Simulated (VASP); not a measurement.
A run of VASP 6.6.1 is set up as follows.

INCAR

```
  ALGO = Normal
  EDIFF = 1E-8
  ENCUT = 520
  GGA = PE
  ISIF = 2
  ISMEAR = -1
  LASPH = True
  LCHARG = False
  LEFG = True
  LREAL = False
  LWAVE = False
  NBANDS = 12
  NELM = 60
  PREC = Accurate
  SIGMA = 0.05
```

KPOINTS

```
k-points
0
Gamma
  12 12 12
```

POSCAR

```
Hg
1.0
    3.0936052857      0.0154680264      0.0154680264
    0.0154680264      3.0936052857      0.0154680264
    0.0154680264      0.0154680264      3.0936052857
Hg
1
Direct
    0.0000000000      0.0000000000      0.0000000000
```

Potentials or basis: VASP PAW PBE potentials, release 64 (Hg).

Command:

```console
$ cat potpaw_PBE.64/Hg/POTCAR > POTCAR
$ mpirun -np 1 vasp_std > vasp.out
```

(1) Estimate the pressure.

(2) What does it give for the band gap on the k mesh?

## Answers

(1) 0.2 GPa.

(2) zero (bands 6 and 7 overlap by 5.06 eV).

Caveat: the cell differs from its parent crystal (equal xy, yz and zx shear strains of +1 %); without QUAD_EFG the Cq values of the log hold for a quadrupole moment of 1 mb, not for the nuclei; spin-orbit coupling is left out, which moves the levels of the heavy elements.

Cost: the VASP run behind this needed 52 s on one MPI rank of Intel Xeon 8259CL. The host was shared with other jobs.
